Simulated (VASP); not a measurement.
# Si (a cell with a defect) in VASP: a series of runs

The runs below take Si (a cell with a defect) through single point, with PBE.

Program: VASP 6.6.1. These are calculated values, not measurements. Logs are shortened: lines on timing, memory, paths and dates and some standing lists are left out, and cuts for length are marked.

**1. The cell of the first run**

The cell holds a defect, 17 atoms: a = 7.679 Å, b = 7.679 Å, c = 7.679 Å, α = 60.00°, β = 60.00°, γ = 60.00°.

**2. Single point, PBE**

File INCAR:

```
SYSTEM = Si
ALGO = Normal
EDIFF = 1E-6
ENCUT = 520
GGA = PE
ISIF = 2
ISMEAR = 0
LASPH = .True.
LCHARG = .False.
LREAL = Auto
LWAVE = .False.
NBANDS = 48
NELM = 60
PREC = Accurate
SIGMA = 0.02
```

File KPOINTS:

```
k-points
0
Gamma
  2 2 2
  0 0 0
```

File POSCAR:

```
Si
1.0
    0.0000000000      5.4300000000      5.4300000000
    5.4300000000      0.0000000000      5.4300000000
    5.4300000000      5.4300000000      0.0000000000
Si
17
Direct
    0.0047693699     -0.0406899195      0.0181256467
    0.1192190242      0.1229877443      0.1346989177
   -0.0251772551      0.0078475579      0.5093585706
    0.1191790151      0.1230472103      0.6244029788
    0.0045574518      0.5177238251      0.0183137089
    0.1951037765      0.6011196548      0.1025036318
    0.0054681880      0.5166535148      0.4609475554
    0.1191018169      0.6332489463      0.6244455707
    0.4915549497      0.0017590886      0.0048570716
    0.6303588742      0.1069948895      0.1319838789
    0.4916535200      0.0017549332      0.5032726920
    0.6023680922      0.1319153294      0.6336845375
    0.5752449788      0.4744972160     -0.0242790365
    0.6301634250      0.6306246571      0.1320985241
    0.4915725009      0.5031941268      0.5033387926
    0.6307663458      0.6304544898      0.6081691792
   -0.0106109739      0.3361294356      0.8383691799
```

Potentials or basis: VASP PAW PBE potentials, release 64 (Si).

The run is started by

```sh
> cat potpaw_PBE.64/Si/POTCAR > POTCAR
> mpirun -np 1 vasp_std > vasp.out
```

OUTCAR:

```text
SYSTEM = Si
   EDIFF = 1E-6
   ENCUT = 520
   GGA = PE
   ISIF = 2
   ISMEAR = 0
   LASPH = .True.
   LREAL = Auto
   NELM = 60
   PREC = Accurate

 ion  position               nearest neighbor table
   1  0.005  0.959  0.018-   6 2.29  10 2.35  17 2.47   4 2.48   2 2.48
   2  0.119  0.123  0.135-   9 2.33   3 2.35  17 2.40   1 2.48   5 2.48
   3  0.975  0.008  0.509-  12 2.34   8 2.35   4 2.35   2 2.35
   4  0.119  0.123  0.624-  11 2.34   3 2.35  17 2.41   7 2.48   1 2.48
   5  0.005  0.518  0.018-   6 2.29  14 2.35  17 2.47   8 2.48   2 2.48
   6  0.195  0.601  0.103-   5 2.29   1 2.29   7 2.30  13 2.38
   7  0.005  0.517  0.461-   6 2.30  16 2.35  17 2.48   4 2.48   8 2.48
   8  0.119  0.633  0.624-  15 2.34   3 2.35  17 2.41   7 2.48   5 2.48
   9  0.492  0.002  0.005-  12 2.33  14 2.33  10 2.33   2 2.33
  10  0.630  0.107  0.132-   9 2.33  11 2.33  13 2.35   1 2.35
  11  0.492  0.002  0.503-  12 2.33  10 2.33  16 2.33   4 2.34
  12  0.602  0.132  0.634-   9 2.33  15 2.33  11 2.33   3 2.34
  13  0.575  0.474  0.976-  14 2.35  16 2.35  10 2.35   6 2.38  17 2.60
  14  0.630  0.631  0.132-   9 2.33  15 2.33  13 2.35   5 2.35
  15  0.492  0.503  0.503-  12 2.33  14 2.33  16 2.33   8 2.34
  16  0.631  0.630  0.608-  15 2.33  11 2.33  13 2.35   7 2.35
  17  0.989  0.336  0.838-   2 2.40   8 2.41   4 2.41   5 2.47   1 2.47   7 2.48  13 2.60

  LATTYP: Found a face centered cubic cell.
 ALAT       =    10.8600000000

  Lattice vectors:

 A1 = (   0.0000000000,   5.4300000000,   5.4300000000)
 A2 = (   5.4300000000,   0.0000000000,   5.4300000000)
 A3 = (   5.4300000000,   5.4300000000,   0.0000000000)

Analysis of symmetry for initial positions (statically):
=====================================================================
 Subroutine PRICEL returns:
 Original cell was already a primitive cell.

 Routine SETGRP: Setting up the symmetry group for a
 face centered cubic supercell.

 Subroutine GETGRP returns: Found  1 space group operations
 (whereof  1 operations were pure point group operations)
 out of a pool of 48 trial point group operations.

The static configuration has the point symmetry C_1 .

Analysis of symmetry for dynamics (positions and initial velocities):
=====================================================================
 Subroutine PRICEL returns:
 Original cell was already a primitive cell.

 Routine SETGRP: Setting up the symmetry group for a
 face centered cubic supercell.

 Subroutine GETGRP returns: Found  1 space group operations
 (whereof  1 operations were pure point group operations)
 out of a pool of 48 trial point group operations.

The dynamic configuration has the point symmetry C_1 .

 Subroutine INISYM returns: Found  1 space group operations
 (whereof  1 operations are pure point group operations),
 and found     1 'primitive' translations

----------------------------------------------------------------------------------------

                                     Primitive cell

  volume of cell :     320.2060

  direct lattice vectors                    reciprocal lattice vectors
     0.000000000  5.430000000  5.430000000    -0.092081031  0.092081031  0.092081031
     5.430000000  0.000000000  5.430000000     0.092081031 -0.092081031  0.092081031
     5.430000000  5.430000000  0.000000000     0.092081031  0.092081031 -0.092081031

  length of vectors
     7.679179644  7.679179644  7.679179644     0.159489025  0.159489025  0.159489025

  position of ions in fractional coordinates (direct lattice)
     0.004769370  0.959310081  0.018125647
     0.119219024  0.122987744  0.134698918
     0.974822745  0.007847558  0.509358571
     0.119179015  0.123047210  0.624402979
     0.004557452  0.517723825  0.018313709
     0.195103776  0.601119655  0.102503632
[... 9 lines left out ...]
     0.630766346  0.630454490  0.608169179
     0.989389026  0.336129436  0.838369180

  ion indices of the primitive-cell ions
   primitive index   ion index
                 1           1
                 2           2
                 3           3
                 4           4
                 5           5
                 6           6
[... 9 lines left out ...]
                16          16
                17          17

----------------------------------------------------------------------------------------

 KPOINTS: k-points

Automatic generation of k-mesh.
 Grid dimensions read from file:
 generate k-points for:    2    2    2

 Generating k-lattice:

  Cartesian coordinates                     Fractional coordinates (reciprocal lattice)
    -0.046040516  0.046040516  0.046040516     0.500000000  0.000000000  0.000000000
     0.046040516 -0.046040516  0.046040516     0.000000000  0.500000000  0.000000000
     0.046040516  0.046040516 -0.046040516     0.000000000  0.000000000  0.500000000

  Length of vectors
     0.079744512  0.079744512  0.079744512

  Shift w.r.t. Gamma in fractional coordinates (k-lattice)
     0.000000000  0.000000000  0.000000000

 Subroutine IBZKPT returns following result:
 ===========================================

 Found      8 irreducible k-points:

 Following reciprocal coordinates:
            Coordinates               Weight
  0.000000  0.000000  0.000000      1.000000
  0.500000  0.000000  0.000000      1.000000
  0.000000  0.500000  0.000000      1.000000
  0.000000  0.000000  0.500000      1.000000
  0.500000  0.500000  0.500000      1.000000
  0.500000  0.500000  0.000000      1.000000
  0.000000  0.500000  0.500000      1.000000
  0.500000  0.000000  0.500000      1.000000
   k-points           NKPTS =      8   k-points in BZ     NKDIM =      8   number of bands    NBANDS=     48
   number of dos      NEDOS =    301   number of ions     NIONS =     17
   total plane-waves  NPLWV = 216000
   dimension x,y,z NGX =    60 NGY =   60 NGZ =   60
   dimension x,y,z NGXF=   120 NGYF=  120 NGZF=  120
   ions per type =              17
   NGX,Y,Z   is equivalent  to a cutoff of  12.99, 12.99, 12.99 a.u.
   NGXF,Y,Z  is equivalent  to a cutoff of  25.98, 25.98, 25.98 a.u.
 SYSTEM =  Si
   PREC   = accura    normal or accurate (medium, high low for compatibility)
   ISTART =      0    job   : 0-new  1-cont  2-samecut
   ICHARG =      2    charge: 1-file 2-atom 10-const
   ISPIN  =      1    spin polarized calculation?
   LNONCOLLINEAR =      F non collinear calculations
   LSORBIT =      F    spin-orbit coupling
   LASPH  =      T    aspherical Exc in radial PAW
   ENCUT  =  520.0 eV  38.22 Ry    6.18 a.u.  14.28 14.28 14.28*2*pi/ulx,y,z
   NELM   =     60;   NELMIN=  2; NELMDL= -5     # of ELM steps
   EDIFF  = 0.1E-05   stopping-criterion for ELM
   LREAL  =      T    real-space projection
   EDIFFG = 0.1E-04   stopping-criterion for IOM
   NSW    =      0    number of steps for IOM
   IBRION =     -1    ionic relax: 0-MD 1-quasi-New 2-CG
   NFREE  =      0    steps in history (QN), initial steepest desc. (CG)
   ISIF   =      2    stress and relaxation
   ISYM   =      2    0-nonsym 1-usesym 2-fastsym
   POTIM  = 0.5000    time-step for ionic-motion
   TEBEG  =    0.0;   TEEND  =   0.0 temperature during run
   PSTRESS=    0.0 pullay stress
   NELECT =      68.0000    total number of electrons
   NUPDOWN=      -1.0000    fix difference up-down
   EMIN   =  10.00;   EMAX   =-10.00  energy-range for DOS
   EFERMI =   0.00;   METHOD = LEGACY
   ISMEAR =     0;   SIGMA  =   0.02  broadening in eV -4-tet -1-fermi 0-gaus
   EFERMI_NEDOS =   21; number of points for ismear=-14 and -15
   IALGO  =     38    algorithm
   IMIX   =      4    mixing-type and parameters
     AMIX     =   0.40;   BMIX     =  1.00
     AMIX_MAG =   1.60;   BMIX_MAG =  1.00
  volume/ion in A,a.u.               =      18.84       127.11
  Fermi-wavevector in a.u.,A,eV,Ry     =   0.976715  1.845724 12.979587  0.953973
  Thomas-Fermi vector in A             =   2.107356
   LORBIT       =      0    0 simple, 1 ext, 2 COOP (PROOUT), +10 PAW based schemes
   GGA     = PE    functional components
   LHFCALC =     F    Hartree Fock is set to
   AEXX    =    0.0000 exact exchange contribution
   IVDW    =     0    specifies the selected vdW correction
   LEPSILON=     F    determine dielectric tensor
   LRPA    =     F    only Hartree local field effects (RPA)
 non-spin polarized calculation
 Gauss-broadening in eV      SIGMA  =   0.02
  energy-cutoff  :      520.00
  volume of cell :      320.21
 maximum number of plane-waves:      8646
 NGX is ok and might be reduce to    60

 number of electron      68.0000000 magnetization

 Free energy of the ion-electron system (eV)
  ---------------------------------------------------
  ext. energy  EPLUGINS =         0.00000000
  ---------------------------------------------------
  free energy    TOTEN  =       -87.71177609 eV

  energy without entropy =      -87.70791980  energy(sigma->0) =      -87.70984795

 E-fermi :   6.8017     XC(G=0):  -9.6958

 val. band max:        6.7311216160   @ k =   0.0000   0.0000   0.0000
 cond. band min:       6.8075433758   @ k =   0.5000   0.0000   0.5000
 fundamental gap:      0.0764217598
 Fermi energy:         6.8016903303

 k-point     1 :       0.0000    0.0000    0.0000
  band No.  band energies     occupation
      1      -6.2297      2.00000
      2      -3.8629      2.00000
      3      -3.5856      2.00000
      4      -3.5830      2.00000
      5      -3.4136      2.00000
      6      -2.7487      2.00000
[... 38 lines left out ...]
     45       8.4227      0.00000
     46       8.8841      0.00000

 k-point     2 :       0.5000    0.0000    0.0000
  band No.  band energies     occupation
      1      -5.8267      2.00000
      2      -4.8775      2.00000
      3      -3.4746      2.00000
      4      -3.3486      2.00000
      5      -3.3451      2.00000
      6      -3.0266      2.00000
[... 286 lines left out ...]
 k-point     8 :       0.5000    0.0000    0.5000
  band No.  band energies     occupation
      1      -5.6299      2.00000
      2      -4.7108      2.00000
      3      -4.0414      2.00000
      4      -3.8386      2.00000
      5      -3.7974      2.00000
      6      -3.6513      2.00000
[... 38 lines left out ...]
     45      10.2972      0.00000
     46      10.3986      0.00000
 [bands above 46 left out]

------------------------ aborting loop because EDIFF is reached ----------------------------------------

  FORCE on cell =-STRESS in cart. coord.  units (eV):
  Direction    XX          YY          ZZ          XY          YZ          ZX
  --------------------------------------------------------------------------------------
  -------------------------------------------------------------------------------------
  Total        8.6768394      8.7251805      8.6920279      1.0205852     -1.0282055      0.9783242
  in kB       43.4152851     43.6571640     43.4912820      5.1065825     -5.1447115      4.8951264
  external PRESSURE =      43.5212437 kB  Pullay stress =       0.0000000 kB

 VOLUME and BASIS-vectors are now :
 -----------------------------------------------------------------------------
  energy-cutoff  :      520.00
  volume of cell :      320.21
      direct lattice vectors                 reciprocal lattice vectors
     0.000000000  5.430000000  5.430000000    -0.092081031  0.092081031  0.092081031
     5.430000000  0.000000000  5.430000000     0.092081031 -0.092081031  0.092081031
     5.430000000  5.430000000  0.000000000     0.092081031  0.092081031 -0.092081031

 POSITION                                       TOTAL-FORCE (eV/Angst)
 -----------------------------------------------------------------------------------
      5.30748      0.12432      5.23495         0.019069     -0.001302      0.016991
      1.39924      1.37877      1.31518         0.002976     -0.018558     -0.003616
      2.80843      8.05910      5.33590        -0.006819      0.000518      0.008125
      4.05865      4.03765      1.31529         0.011908      0.003448      0.006165
      2.91068      0.12419      2.83599        -0.019482     -0.001176     -0.017966
      3.82067      1.61601      4.32349         0.017461     -0.015475     -0.017594
[... 9 lines left out ...]
      6.72573      6.72742      6.84843        -0.005427      0.008733      0.005904
      6.37753      9.92473      7.19757        -0.006125     -0.000547      0.004308
 -----------------------------------------------------------------------------------
    total drift:                               -0.000754     -0.007091     -0.000904

  FREE ENERGIE OF THE ION-ELECTRON SYSTEM (eV)
  ---------------------------------------------------
  free  energy   TOTEN  =       -87.7117760885 eV

  energy  without entropy=      -87.7079198035  energy(sigma->0) =      -87.70984795
```

Run time: 2.2 min. Hardware: 1 thread of Intel Xeon Platinum 8488C (Sapphire Rapids), shared host; peak memory 0.46 GiB.

What came out:

- Free energy: -87.7118 eV
- Pressure: 4.4 GPa
- Largest force: 0.047 eV/Å
- Band gap on the k mesh: zero (bands 34 and 35 overlap by 0.09 eV)

Forces on the atoms (eV/Å):
```
Si   0.019 -0.001  0.017
Si   0.003 -0.019 -0.004
Si  -0.007  0.001  0.008
Si   0.012  0.003  0.006
Si  -0.019 -0.001 -0.018
Si   0.017 -0.015 -0.018
Si   0.016  0.004 -0.014
Si  -0.006  0.003 -0.011
Si   0.005 -0.003 -0.002
Si   0.001  0.004  0.004
Si  -0.001 -0.003 -0.008
Si  -0.002 -0.008  0.002
Si  -0.031  0.024  0.027
Si  -0.005  0.005  0.001
Si   0.010 -0.002 -0.001
Si  -0.005  0.009  0.006
Si  -0.006 -0.001  0.004
```

Stress tensor (GPa, compression positive):
```
 4.34  0.51  0.49
 0.51  4.37 -0.51
 0.49 -0.51  4.35
```

Levels at points of the mesh, in eV from the Fermi level:
| k point | band 32 | band 33 | band 34 | band 35 | band 36 | band 37 |
| --- | --- | --- | --- | --- | --- | --- |
| (0.00, 0.00, 0.00) | -0.73 | -0.72 | -0.52 | -0.08 | -0.07 | 0.23 |
| (0.50, 0.00, 0.00) | -1.33 | -1.33 | -0.28 | 0.35 | 0.36 | 1.17 |
| (0.00, 0.50, 0.00) | -1.37 | -0.90 | -0.17 | 0.17 | 0.69 | 0.90 |
| (0.00, 0.00, 0.50) | -1.37 | -0.90 | -0.18 | 0.17 | 0.69 | 0.91 |
| (0.50, 0.50, 0.50) | -1.38 | -0.90 | -0.17 | 0.17 | 0.69 | 0.90 |
| (0.50, 0.50, 0.00) | -1.73 | -0.81 | 0.01 | 0.37 | 1.27 | 1.44 |
| (0.00, 0.50, 0.50) | -1.73 | -0.81 | 0.01 | 0.37 | 1.27 | 1.44 |
| (0.50, 0.00, 0.50) | -1.74 | -0.81 | 0.01 | 0.37 | 1.27 | 1.44 |

Caveat: the k points lie up to 0.50 Å⁻¹ apart.

(Continued in part 2 of 2.)

The gap in the log of VASP goes by the Fermi energy; the results here count the filled bands.